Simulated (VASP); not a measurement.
# Li3ZrN2 (Cmmm) in VASP: a series of runs

Li3ZrN2 is run at these levels: PBE; tasks: single point, relaxation of cell and atoms.

All numbers are computed with VASP 6.6.1; they aren't measurements. Logs are shortened: lines on timing, memory, paths and dates and some standing lists are left out, and cuts for length are marked.

### 1 The cell of the first run

Symmetry: Cmmm, No. 65, orthorhombic system. The conventional cell has a = 4.881 Å, b = 10.781 Å, c = 3.090 Å, α = 90.00°, β = 90.00°, γ = 90.00°. Within 4.3 Å of Li (site symmetry mmm) lie 14 N at 2.85 to 4.21 Å and 4 Zr at 2.89 Å and 14 Li at 2.97 to 4.06 Å. Within 2.7 Å of Li (site symmetry m2m) lie 2 N at 2.07 Å and 2 Li at 2.46 Å. Zr (site symmetry mmm) has 4 N at 2.14 Å and 6 Li at 2.86 to 2.89 Å within 2.9 Å. N (site symmetry m2m) has 2 Li at 2.07 Å and 2 Zr at 2.14 Å within 2.7 Å.

The cell was generated, and may not be a known phase.

### 2 Single point, PBE

The input, INCAR:

```
SYSTEM = Li3ZrN2
PREC = Accurate
ENCUT = 750
EDIFF = 1E-6
ISMEAR = 0
SIGMA = 0.15
LREAL = .FALSE.
LASPH = .TRUE.
NELM = 120
ALGO = Normal
ISIF = 2
LWAVE = .FALSE.
LCHARG = .FALSE.
GGA = PE
NBANDS = 24
GGA_COMPAT = .FALSE.
```

The input, KPOINTS:

```
regular mesh
0
G
  4 4 3
  0 0 0
```

The input, POSCAR:

```
Li3ZrN2
1.0
    2.4406042373     -5.3907351709      0.0000000000
    2.4406042373      5.3907351709      0.0000000000
    0.0000000000      0.0000000000      3.0902314074
Li Zr N
3 1 2
Direct
    0.5000000000      0.5000000000      0.5000000000
    0.2649400546      0.7350599454      0.0000000000
    0.7350599454      0.2649400546      0.0000000000
    0.0000000000      0.0000000000      0.0000000000
    0.1373270041      0.8626729959      0.5000000000
    0.8626729959      0.1373270041      0.5000000000
```

Potentials or basis: VASP PAW PBE potentials, release 64 (Li_sv, Zr_sv, N).

Started as:

```bash
$ cat potpaw_PBE.64/Li_sv/POTCAR potpaw_PBE.64/Zr_sv/POTCAR potpaw_PBE.64/N/POTCAR > POTCAR
$ mpirun -np 1 vasp_std > vasp.out
```

OUTCAR:

```text
SYSTEM = Li3ZrN2
   PREC = Accurate
   ENCUT = 750
   EDIFF = 1E-6
   ISMEAR = 0
   LREAL = .FALSE.
   LASPH = .TRUE.
   NELM = 120
   ISIF = 2
   GGA = PE

 ion  position               nearest neighbor table
   1  0.500  0.500  0.500-   4 2.89   4 2.89   4 2.89   4 2.89
   2  0.265  0.735  0.000-   5 2.07   5 2.07   3 2.46   3 2.46   4 2.86
   3  0.735  0.265  0.000-   6 2.07   6 2.07   2 2.46   2 2.46   4 2.86
   4  0.000  0.000  0.000-   5 2.14   6 2.14   5 2.14   6 2.14   2 2.86   3 2.86   1 2.89   1 2.89
                             1 2.89   1 2.89
   5  0.137  0.863  0.500-   2 2.07   2 2.07   4 2.14   4 2.14
   6  0.863  0.137  0.500-   3 2.07   3 2.07   4 2.14   4 2.14

  LATTYP: Found a base centered orthorhombic cell.
 ALAT       =     4.8812084746
 B/A-ratio  =     2.2087707169
 C/A-ratio  =     0.6330873642

  Lattice vectors:

 A1 = (   2.4406042373,  -5.3907351709,   0.0000000000)
 A2 = (   2.4406042373,   5.3907351709,   0.0000000000)
 A3 = (   0.0000000000,   0.0000000000,   3.0902314074)

Analysis of symmetry for initial positions (statically):
=====================================================================
 Subroutine PRICEL returns:
 Original cell was already a primitive cell.

 Routine SETGRP: Setting up the symmetry group for a
 base centered orthorhombic supercell.

 Subroutine GETGRP returns: Found  8 space group operations
 (whereof  8 operations were pure point group operations)
 out of a pool of  8 trial point group operations.

The static configuration has the point symmetry D_2h.

Analysis of symmetry for dynamics (positions and initial velocities):
=====================================================================
 Subroutine PRICEL returns:
 Original cell was already a primitive cell.

 Routine SETGRP: Setting up the symmetry group for a
 base centered orthorhombic supercell.

 Subroutine GETGRP returns: Found  8 space group operations
 (whereof  8 operations were pure point group operations)
 out of a pool of  8 trial point group operations.

The dynamic configuration has the point symmetry D_2h.

 Subroutine INISYM returns: Found  8 space group operations
 (whereof  8 operations are pure point group operations),
 and found     1 'primitive' translations

----------------------------------------------------------------------------------------

                                     Primitive cell

  volume of cell :      81.3142

  direct lattice vectors                    reciprocal lattice vectors
     2.440604237 -5.390735171  0.000000000     0.204867300 -0.092751728  0.000000000
     2.440604237  5.390735171  0.000000000     0.204867300  0.092751728  0.000000000
     0.000000000  0.000000000  3.090231407     0.000000000  0.000000000  0.323600361

  length of vectors
     5.917480437  5.917480437  3.090231407     0.224885512  0.224885512  0.323600361

  position of ions in fractional coordinates (direct lattice)
     0.500000000  0.500000000  0.500000000
     0.264940055  0.735059945  0.000000000
     0.735059945  0.264940055  0.000000000
     0.000000000  0.000000000  0.000000000
     0.137327004  0.862672996  0.500000000
     0.862672996  0.137327004  0.500000000

  ion indices of the primitive-cell ions
   primitive index   ion index
                 1           1
                 2           2
                 3           3
                 4           4
                 5           5
                 6           6

----------------------------------------------------------------------------------------

 KPOINTS: regular mesh

Automatic generation of k-mesh.
 Grid dimensions read from file:
 generate k-points for:    4    4    3

 Generating k-lattice:

  Cartesian coordinates                     Fractional coordinates (reciprocal lattice)
     0.051216825 -0.023187932  0.000000000     0.250000000  0.000000000  0.000000000
     0.051216825  0.023187932  0.000000000     0.000000000  0.250000000  0.000000000
     0.000000000  0.000000000  0.107866787     0.000000000  0.000000000  0.333333333

  Length of vectors
     0.056221378  0.056221378  0.107866787

  Shift w.r.t. Gamma in fractional coordinates (k-lattice)
     0.000000000  0.000000000  0.000000000

 Subroutine IBZKPT returns following result:
 ===========================================

 Found     14 irreducible k-points:

 Following reciprocal coordinates:
            Coordinates               Weight
  0.000000  0.000000  0.000000      1.000000
  0.250000 -0.000000  0.000000      4.000000
  0.500000 -0.000000  0.000000      2.000000
  0.250000  0.250000  0.000000      2.000000
  0.500000  0.250000  0.000000      4.000000
 -0.250000  0.250000  0.000000      2.000000
  0.500000  0.500000  0.000000      1.000000
  0.000000  0.000000  0.333333      2.000000
  0.250000 -0.000000  0.333333      8.000000
  0.500000 -0.000000  0.333333      4.000000
  0.250000  0.250000  0.333333      4.000000
  0.500000  0.250000  0.333333      8.000000
 -0.250000  0.250000  0.333333      4.000000
  0.500000  0.500000  0.333333      2.000000
   k-points           NKPTS =     14   k-points in BZ     NKDIM =     14   number of bands    NBANDS=     24
   number of dos      NEDOS =    301   number of ions     NIONS =      6
   total plane-waves  NPLWV =  81648
   dimension x,y,z NGX =    54 NGY =   54 NGZ =   28
   dimension x,y,z NGXF=   108 NGYF=  108 NGZF=   56
   ions per type =               3   1   2
   NGX,Y,Z   is equivalent  to a cutoff of  15.17, 15.17, 15.06 a.u.
   NGXF,Y,Z  is equivalent  to a cutoff of  30.34, 30.34, 30.13 a.u.
 SYSTEM =  Li3ZrN2
   PREC   = accura    normal or accurate (medium, high low for compatibility)
   ISTART =      0    job   : 0-new  1-cont  2-samecut
   ICHARG =      2    charge: 1-file 2-atom 10-const
   ISPIN  =      1    spin polarized calculation?
   LNONCOLLINEAR =      F non collinear calculations
   LSORBIT =      F    spin-orbit coupling
   LASPH  =      T    aspherical Exc in radial PAW
   ENCUT  =  750.0 eV  55.12 Ry    7.42 a.u.  13.21 13.21  6.90*2*pi/ulx,y,z
   NELM   =    120;   NELMIN=  2; NELMDL= -5     # of ELM steps
   EDIFF  = 0.1E-05   stopping-criterion for ELM
   LREAL  =      F    real-space projection
   EDIFFG = 0.1E-04   stopping-criterion for IOM
   NSW    =      0    number of steps for IOM
   IBRION =     -1    ionic relax: 0-MD 1-quasi-New 2-CG
   NFREE  =      0    steps in history (QN), initial steepest desc. (CG)
   ISIF   =      2    stress and relaxation
   ISYM   =      2    0-nonsym 1-usesym 2-fastsym
   POTIM  = 0.5000    time-step for ionic-motion
   TEBEG  =    0.0;   TEEND  =   0.0 temperature during run
   PSTRESS=    0.0 pullay stress
   NELECT =      31.0000    total number of electrons
   NUPDOWN=      -1.0000    fix difference up-down
   EMIN   =  10.00;   EMAX   =-10.00  energy-range for DOS
   EFERMI =   0.00;   METHOD = LEGACY
   ISMEAR =     0;   SIGMA  =   0.15  broadening in eV -4-tet -1-fermi 0-gaus
   EFERMI_NEDOS =   21; number of points for ismear=-14 and -15
   IALGO  =     38    algorithm
   IMIX   =      4    mixing-type and parameters
     AMIX     =   0.40;   BMIX     =  1.00
     AMIX_MAG =   1.60;   BMIX_MAG =  1.00
  volume/ion in A,a.u.               =      13.55        91.46
  Fermi-wavevector in a.u.,A,eV,Ry     =   1.187062  2.243221 19.172179  1.409115
  Thomas-Fermi vector in A             =   2.323221
   LORBIT       =      0    0 simple, 1 ext, 2 COOP (PROOUT), +10 PAW based schemes
   GGA     = PE    functional components
   LHFCALC =     F    Hartree Fock is set to
   AEXX    =    0.0000 exact exchange contribution
   IVDW    =     0    specifies the selected vdW correction
   LEPSILON=     F    determine dielectric tensor
   LRPA    =     F    only Hartree local field effects (RPA)
 non-spin polarized calculation
 Gauss-broadening in eV      SIGMA  =   0.15
  energy-cutoff  :      750.00
  volume of cell :       81.31
 maximum number of plane-waves:      3805
 NGX is ok and might be reduce to    54
   NGX = 27   NGY = 27   NGZ = 13

 number of electron      30.9999995 magnetization

 Free energy of the ion-electron system (eV)
  ---------------------------------------------------
  ext. energy  EPLUGINS =         0.00000000
  ---------------------------------------------------
  free energy    TOTEN  =       -33.63944106 eV

  energy without entropy =      -33.59887703  energy(sigma->0) =      -33.61915904

 E-fermi :   3.4232     XC(G=0):  -9.3168

 val. band max:        3.3960558781   @ k =   0.2500  -0.0000   0.0000
 cond. band min:       3.4487017733   @ k =  -0.2500   0.2500   0.0000
 fundamental gap:      0.0526458953
 Fermi energy:         3.4232242565

 k-point     1 :       0.0000    0.0000    0.0000
  band No.  band energies     occupation
      1     -44.2654      2.00000
      2     -42.3398      2.00000
      3     -41.7752      2.00000
      4     -41.7196      2.00000
      5     -22.5189      2.00000
      6     -22.5105      2.00000
[... 16 lines left out ...]
     23       9.8173      0.00000
     24      12.2682      0.00000

 k-point     2 :       0.2500   -0.0000    0.0000
  band No.  band energies     occupation
      1     -44.2649      2.00000
      2     -42.3404      2.00000
      3     -41.7671      2.00000
      4     -41.7278      2.00000
      5     -22.5201      2.00000
      6     -22.5102      2.00000
[... 16 lines left out ...]
     23       9.6462      0.00000
     24      12.1336      0.00000

 k-point     3 :       0.5000   -0.0000    0.0000
  band No.  band energies     occupation
      1     -44.2644      2.00000
      2     -42.3410      2.00000
      3     -41.7476      2.00000
      4     -41.7474      2.00000
      5     -22.5214      2.00000
      6     -22.5100      2.00000
[... 16 lines left out ...]
     23      10.3560      0.00000
     24      11.2228      0.00000
[... 244 lines left out ...]
 k-point    13 :      -0.2500    0.2500    0.3333
  band No.  band energies     occupation
      1     -44.2020      2.00000
      2     -42.3362      2.00000
      3     -41.7703      2.00000
      4     -41.7153      2.00000
      5     -22.6818      2.00000
      6     -22.4499      2.00000
[... 16 lines left out ...]
     23      11.0350      0.00000
     24      11.0827      0.00000

 k-point    14 :       0.5000    0.5000    0.3333
  band No.  band energies     occupation
      1     -44.2020      2.00000
      2     -42.3362      2.00000
      3     -41.7704      2.00000
      4     -41.7152      2.00000
      5     -22.6816      2.00000
      6     -22.4499      2.00000
[... 16 lines left out ...]
     23      11.0495      0.00000
     24      11.1447      0.00000

------------------------ aborting loop because EDIFF is reached ----------------------------------------

  FORCE on cell =-STRESS in cart. coord.  units (eV):
  Direction    XX          YY          ZZ          XY          YZ          ZX
  --------------------------------------------------------------------------------------
  -------------------------------------------------------------------------------------
  Total        0.2675738      0.1835941      0.0473553     -0.0000000      0.0000000      0.0000000
  in kB        5.2721516      3.6174536      0.9330678     -0.0000000      0.0000000      0.0000000
  external PRESSURE =       3.2742243 kB  Pullay stress =       0.0000000 kB

 VOLUME and BASIS-vectors are now :
 -----------------------------------------------------------------------------
  energy-cutoff  :      750.00
  volume of cell :       81.31
      direct lattice vectors                 reciprocal lattice vectors
     2.440604237 -5.390735171  0.000000000     0.204867300 -0.092751728  0.000000000
     2.440604237  5.390735171  0.000000000     0.204867300  0.092751728  0.000000000
     0.000000000  0.000000000  3.090231407     0.000000000  0.000000000  0.323600361

 POSITION                                       TOTAL-FORCE (eV/Angst)
 -----------------------------------------------------------------------------------
      2.44060      0.00000      1.54512         0.000000     -0.000000     -0.000000
      2.44060      2.53429      0.00000         0.000000      0.006149      0.000000
      2.44060     -2.53429      0.00000         0.000000     -0.006149     -0.000000
      0.00000      0.00000      0.00000         0.000000     -0.000000     -0.000000
      2.44060      3.91015      1.54512         0.000000     -0.057529     -0.000000
      2.44060     -3.91015      1.54512         0.000000      0.057529     -0.000000
 -----------------------------------------------------------------------------------
    total drift:                               -0.000000     -0.000000      0.000000

  FREE ENERGIE OF THE ION-ELECTRON SYSTEM (eV)
  ---------------------------------------------------
  free  energy   TOTEN  =       -33.6394410570 eV

  energy  without entropy=      -33.5988770327  energy(sigma->0) =      -33.61915904
```

Run time: 93 s. Hardware: 1 thread of Intel Xeon 8481C, shared host; peak memory 0.28 GiB.

What came out:

- Free energy: -33.6394 eV
- Pressure: 0.3 GPa
- Largest force: 0.058 eV/Å
- Band gap on the k mesh: zero (an odd number of electrons rules out a gap without spin polarisation)

Forces on the atoms (eV/Å):
```
Li   0.000  0.000  0.000
Li   0.000  0.006  0.000
Li   0.000 -0.006  0.000
Zr   0.000  0.000  0.000
N    0.000 -0.058  0.000
N    0.000  0.058  0.000
```

Stress tensor (GPa, compression positive):
```
0.53 0.00 0.00
0.00 0.36 0.00
0.00 0.00 0.09
```

Caveat: the k points lie up to 0.68 Å⁻¹ apart, too coarse for converged energies and pressures of a metal.

(Part 1 of 2 ends here.)

The gap in the log of VASP goes by the Fermi energy; the results here count the filled bands.